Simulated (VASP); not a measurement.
# Mo (R-3m) in VASP: single point with PBEsol

Aim: the single point of Mo with PBEsol.

Everything below comes from runs of VASP 6.6.1. Logs are shortened: lines on timing, memory, paths and dates and some standing lists are left out, and cuts for length are marked.

## (1) The cell of the first run

Symmetry: R-3m, No. 166, trigonal system. Conventional cell: a = 2.745 Å, b = 2.745 Å, c = 21.488 Å, α = 90.00°, β = 90.00°, γ = 120.00°. Mo (site symmetry -3m) has 12 Mo at 2.75 to 2.86 Å within 3.6 Å. Mo (site symmetry 3m) has 12 Mo at 2.75 to 2.88 Å within 3.6 Å.

## (2) Single point, PBEsol

File INCAR:

```
SYSTEM = Mo
ALGO = Fast ; EDIFF = 1E-6
ENCUT = 520 ; GGA = PS
ISIF = 2 ; ISMEAR = 0
LASPH = .True. ; LCHARG = .False.
LREAL = .False. ; LWAVE = .False.
NBANDS = 73 ; NELM = 80
PREC = Accurate ; SIGMA = 0.1
```

File KPOINTS:

```
k-points
0
Gamma
  18 18 3
  0 0 0
```

File POSCAR:

```
Mo
1.0
    2.7450314127      0.0000000000      0.0000000000
   -1.3725157064      2.3772669375      0.0000000000
    0.0000000000      0.0000000000     21.4876312665
Mo
9
Direct
    0.0000000000      0.0000000000      0.0000000000
    0.3333333333      0.6666666667      0.1107482711
    0.0000000000      0.0000000000      0.2225850622
    0.3333333333      0.6666666667      0.3333333333
    0.6666666667      0.3333333333      0.4440816044
    0.3333333333      0.6666666667      0.5559183956
    0.6666666667      0.3333333333      0.6666666667
    0.0000000000      0.0000000000      0.7774149378
    0.6666666667      0.3333333333      0.8892517289
```

Potentials or basis: VASP PAW PBE potentials, release 64 (Mo_sv).

Started as:

```sh
cat potpaw_PBE.64/Mo_sv/POTCAR > POTCAR
mpirun -np 1 vasp_std > vasp.out
```

OUTCAR:

```text
SYSTEM = Mo
   EDIFF = 1E-6
   ENCUT = 520
   GGA = PS
   ISIF = 2
   ISMEAR = 0
   LASPH = .True.
   LREAL = .False.
   NELM = 80
   PREC = Accurate

 ion  position               nearest neighbor table
   1  0.000  0.000  0.000-   2 2.86   9 2.86   2 2.86   9 2.86   9 2.86   2 2.86
   2  0.333  0.667  0.111-   1 2.86   1 2.86   1 2.86   3 2.88   3 2.88   3 2.88
   3  0.000  0.000  0.223-   4 2.86   4 2.86   4 2.86   2 2.88   2 2.88   2 2.88
   4  0.333  0.667  0.333-   5 2.86   5 2.86   3 2.86   3 2.86   3 2.86   5 2.86
   5  0.667  0.333  0.444-   4 2.86   4 2.86   4 2.86   6 2.88   6 2.88   6 2.88
   6  0.333  0.667  0.556-   7 2.86   7 2.86   7 2.86   5 2.88   5 2.88   5 2.88
   7  0.667  0.333  0.667-   6 2.86   6 2.86   8 2.86   8 2.86   8 2.86   6 2.86
   8  0.000  0.000  0.777-   7 2.86   7 2.86   7 2.86   9 2.88   9 2.88   9 2.88
   9  0.667  0.333  0.889-   1 2.86   1 2.86   1 2.86   8 2.88   8 2.88   8 2.88

  LATTYP: Found a hexagonal cell.
 ALAT       =     2.7450314127
 C/A-ratio  =     7.8278270941

  Lattice vectors:

 A1 = (   2.7450314127,   0.0000000000,   0.0000000000)
 A2 = (  -1.3725157064,   2.3772669375,   0.0000000000)
 A3 = (   0.0000000000,   0.0000000000,  21.4876312665)

Analysis of symmetry for initial positions (statically):
=====================================================================
 Subroutine PRICEL returns following result:

  LATTYP: Found a trigonal (rhomboedric) cell.
 ALAT       =     7.3357866330
 COS(alpha) =     0.9299881975

  Lattice vectors:

 A1 = (  -1.3725157062,   0.7924223124,  -7.1625437548)
 A2 = (   1.3725157061,   0.7924223127,  -7.1625437569)
 A3 = (   0.0000000002,  -1.5848446251,  -7.1625437548)

   3 primitive cells build up your supercell.

 Routine SETGRP: Setting up the symmetry group for a
 hexagonal supercell.

 Subroutine GETGRP returns: Found 12 space group operations
 (whereof 12 operations were pure point group operations)
 out of a pool of 24 trial point group operations.

The static configuration has the point symmetry D_3d.

Analysis of symmetry for dynamics (positions and initial velocities):
=====================================================================
 Subroutine PRICEL returns following result:

  LATTYP: Found a trigonal (rhomboedric) cell.
 ALAT       =     7.3357866330
 COS(alpha) =     0.9299881975

  Lattice vectors:

 A1 = (  -1.3725157062,   0.7924223124,  -7.1625437548)
 A2 = (   1.3725157061,   0.7924223127,  -7.1625437569)
 A3 = (   0.0000000002,  -1.5848446251,  -7.1625437548)

   3 primitive cells build up your supercell.

 Routine SETGRP: Setting up the symmetry group for a
 hexagonal supercell.

 Subroutine GETGRP returns: Found 12 space group operations
 (whereof 12 operations were pure point group operations)
 out of a pool of 24 trial point group operations.

The dynamic configuration has the point symmetry D_3d.

 Subroutine INISYM returns: Found 12 space group operations
 (whereof 12 operations are pure point group operations),
 and found     3 'primitive' translations

----------------------------------------------------------------------------------------

                                     Primitive cell

  volume of cell :      46.7404

  direct lattice vectors                    reciprocal lattice vectors
    -1.372515706  0.792422312 -7.162543755    -0.364294556  0.210325560 -0.046538401
     1.372515706  0.792422313 -7.162543757     0.364294556  0.210325560 -0.046538401
     0.000000000 -1.584844625 -7.162543755    -0.000000000 -0.420651120 -0.046538401

  length of vectors
     7.335786633  7.335786635  7.335786633     0.423217660  0.423217660  0.423217660

  position of ions in fractional coordinates (direct lattice)
     0.000000000  0.000000000  0.000000000
     0.222585062  0.222585062  0.222585062
     0.777414938  0.777414938  0.777414938

  ion indices of the primitive-cell ions
   primitive index   ion index
                 1           1
                 2           8
                 3           3

----------------------------------------------------------------------------------------

 KPOINTS: k-points

Automatic generation of k-mesh.
 Grid dimensions read from file:
 generate k-points for:   18   18    3

 Generating k-lattice:

  Cartesian coordinates                     Fractional coordinates (reciprocal lattice)
     0.020238586  0.011684753  0.000000000     0.055555556  0.000000000  0.000000000
     0.000000000  0.023369507  0.000000000     0.000000000  0.055555556  0.000000000
     0.000000000  0.000000000  0.015512800     0.000000000  0.000000000  0.333333333

  Length of vectors
     0.023369507  0.023369507  0.015512800

  Shift w.r.t. Gamma in fractional coordinates (k-lattice)
     0.000000000  0.000000000  0.000000000

 Subroutine IBZKPT returns following result:
 ===========================================

 Found    101 irreducible k-points:

 Following reciprocal coordinates:
            Coordinates               Weight
  0.000000  0.000000  0.000000      1.000000
  0.055556 -0.000000  0.000000      6.000000
  0.111111 -0.000000  0.000000      6.000000
  0.166667 -0.000000  0.000000      6.000000
  0.222222 -0.000000  0.000000      6.000000
  0.277778 -0.000000  0.000000      6.000000
[... 16 lines left out ...]
  0.333333  0.111111  0.000000     12.000000
  0.388889  0.111111  0.000000     12.000000
 [... further k-points ...]
   k-points           NKPTS =    101   k-points in BZ     NKDIM =    101   number of bands    NBANDS=     73
   number of dos      NEDOS =    301   number of ions     NIONS =      9
   total plane-waves  NPLWV =  64000
   dimension x,y,z NGX =    20 NGY =   20 NGZ =  160
   dimension x,y,z NGXF=    40 NGYF=   40 NGZF=  320
   ions per type =               9
   NGX,Y,Z   is equivalent  to a cutoff of  12.11, 12.11, 12.38 a.u.
   NGXF,Y,Z  is equivalent  to a cutoff of  24.22, 24.22, 24.76 a.u.
 SYSTEM =  Mo
   PREC   = accura    normal or accurate (medium, high low for compatibility)
   ISTART =      0    job   : 0-new  1-cont  2-samecut
   ICHARG =      2    charge: 1-file 2-atom 10-const
   ISPIN  =      1    spin polarized calculation?
   LNONCOLLINEAR =      F non collinear calculations
   LSORBIT =      F    spin-orbit coupling
   LASPH  =      T    aspherical Exc in radial PAW
   ENCUT  =  520.0 eV  38.22 Ry    6.18 a.u.   5.10  5.10 39.95*2*pi/ulx,y,z
   NELM   =     80;   NELMIN=  2; NELMDL= -5     # of ELM steps
   EDIFF  = 0.1E-05   stopping-criterion for ELM
   LREAL  =      F    real-space projection
   EDIFFG = 0.1E-04   stopping-criterion for IOM
   NSW    =      0    number of steps for IOM
   IBRION =     -1    ionic relax: 0-MD 1-quasi-New 2-CG
   NFREE  =      0    steps in history (QN), initial steepest desc. (CG)
   ISIF   =      2    stress and relaxation
   ISYM   =      2    0-nonsym 1-usesym 2-fastsym
   POTIM  = 0.5000    time-step for ionic-motion
   TEBEG  =    0.0;   TEEND  =   0.0 temperature during run
   PSTRESS=    0.0 pullay stress
   NELECT =     126.0000    total number of electrons
   NUPDOWN=      -1.0000    fix difference up-down
   EMIN   =  10.00;   EMAX   =-10.00  energy-range for DOS
   EFERMI =   0.00;   METHOD = LEGACY
   ISMEAR =     0;   SIGMA  =   0.10  broadening in eV -4-tet -1-fermi 0-gaus
   EFERMI_NEDOS =   21; number of points for ismear=-14 and -15
   IALGO  =     68    algorithm
   IMIX   =      4    mixing-type and parameters
     AMIX     =   0.40;   BMIX     =  1.00
     AMIX_MAG =   1.60;   BMIX_MAG =  1.00
  volume/ion in A,a.u.               =      15.58       105.14
  Fermi-wavevector in a.u.,A,eV,Ry     =   1.579770  2.985332 33.955677  2.495672
  Thomas-Fermi vector in A             =   2.680099
   LORBIT       =      0    0 simple, 1 ext, 2 COOP (PROOUT), +10 PAW based schemes
   GGA     = PS    functional components
   LHFCALC =     F    Hartree Fock is set to
   AEXX    =    0.0000 exact exchange contribution
   IVDW    =     0    specifies the selected vdW correction
   LEPSILON=     F    determine dielectric tensor
   LRPA    =     F    only Hartree local field effects (RPA)
 non-spin polarized calculation
 RMM-DIIS sequential band-by-band and
 Gauss-broadening in eV      SIGMA  =   0.10
  energy-cutoff  :      520.00
  volume of cell :      140.22
 maximum number of plane-waves:      3801
   NGX = 11   NGY = 11   NGZ = 79

 number of electron     126.0000003 magnetization

 Free energy of the ion-electron system (eV)
  ---------------------------------------------------
  ext. energy  EPLUGINS =         0.00000000
  ---------------------------------------------------
  free energy    TOTEN  =      -102.09509113 eV

  energy without entropy =     -102.03793746  energy(sigma->0) =     -102.06651430

 E-fermi :  12.1766     XC(G=0): -13.5285

 val. band max:       12.1654200550   @ k =   0.2778   0.1111   0.3333
 cond. band min:      12.1825826219   @ k =  -0.0556   0.1667   0.3333
 fundamental gap:      0.0171625669
 Fermi energy:        12.1765665898

 k-point     1 :       0.0000    0.0000    0.0000
  band No.  band energies     occupation
      1     -48.5445      2.00000
      2     -48.5229      2.00000
      3     -48.5229      2.00000
      4     -48.4626      2.00000
      5     -48.4626      2.00000
      6     -48.4123      2.00000
[... 65 lines left out ...]
     72      12.7776      0.00000
     73      13.7708      0.00000

 k-point     2 :       0.0556   -0.0000    0.0000
  band No.  band energies     occupation
      1     -48.5369      2.00000
      2     -48.5156      2.00000
      3     -48.5156      2.00000
      4     -48.4560      2.00000
      5     -48.4560      2.00000
      6     -48.4065      2.00000
[... 65 lines left out ...]
     72      12.5006      0.00000
     73      13.6634      0.00000

 k-point     3 :       0.1111   -0.0000    0.0000
  band No.  band energies     occupation
      1     -48.5149      2.00000
      2     -48.4946      2.00000
      3     -48.4944      2.00000
      4     -48.4371      2.00000
      5     -48.4369      2.00000
      6     -48.3900      2.00000
[... 1585 lines left out ...]
     72      14.5864      0.00000
     73      14.9518      0.00000

 k-point    24 :       0.3889    0.1111    0.0000
  band No.  band energies     occupation
      1     -48.2673      2.00000
      2     -48.2646      2.00000
      3     -48.2603      2.00000
      4     -48.2412      2.00000
      5     -48.2347      2.00000
      6     -48.2299      2.00000
[... 65 lines left out ...]
     72      15.4796      0.00000
     73      15.4885      0.00000

 [... further k-points ...]

------------------------ aborting loop because EDIFF is reached ----------------------------------------

  FORCE on cell =-STRESS in cart. coord.  units (eV):
  Direction    XX          YY          ZZ          XY          YZ          ZX
  --------------------------------------------------------------------------------------
  -------------------------------------------------------------------------------------
  Total        0.4671105      0.4671105      0.3672418     -0.0000000     -0.0000000      0.0000000
  in kB        5.3372363      5.3372363      4.1961294     -0.0000000     -0.0000000      0.0000000
  external PRESSURE =       4.9568673 kB  Pullay stress =       0.0000000 kB

 VOLUME and BASIS-vectors are now :
 -----------------------------------------------------------------------------
  energy-cutoff  :      520.00
  volume of cell :      140.22
      direct lattice vectors                 reciprocal lattice vectors
     2.745031413  0.000000000  0.000000000     0.364294556  0.210325560  0.000000000
    -1.372515706  2.377266937  0.000000000     0.000000000  0.420651120  0.000000000
     0.000000000  0.000000000 21.487631266     0.000000000  0.000000000  0.046538401

 POSITION                                       TOTAL-FORCE (eV/Angst)
 -----------------------------------------------------------------------------------
      0.00000      0.00000      0.00000         0.000000      0.000000      0.000000
     -0.00000      1.58484      2.37972        -0.000000      0.000000      0.001682
      0.00000      0.00000      4.78283         0.000000     -0.000000     -0.001682
     -0.00000      1.58484      7.16254         0.000000      0.000000      0.000000
      1.37252      0.79242      9.54226        -0.000000      0.000000      0.001682
     -0.00000      1.58484     11.94537         0.000000     -0.000000     -0.001682
      1.37252      0.79242     14.32509        -0.000000      0.000000      0.000000
      0.00000      0.00000     16.70481        -0.000000      0.000000      0.001682
      1.37252      0.79242     19.10791         0.000000     -0.000000     -0.001682
 -----------------------------------------------------------------------------------
    total drift:                               -0.000000      0.000000      0.000000

  FREE ENERGIE OF THE ION-ELECTRON SYSTEM (eV)
  ---------------------------------------------------
  free  energy   TOTEN  =      -102.0950911315 eV

  energy  without entropy=     -102.0379374599  energy(sigma->0) =     -102.06651430
```

Run time: 32 min. Hardware: 1 thread of Oxide Virtual Turin-like, shared host; peak memory 0.68 GiB.

What came out:

```yaml
Free_energy: -102.0951 eV
Pressure: 0.5 GPa
Band_gap_on_the_k_mesh: zero (bands 63 and 64 overlap by 1.56 eV)
```

Caveat: the PAW data sets were made with another functional, which shifts forces and pressure a little.
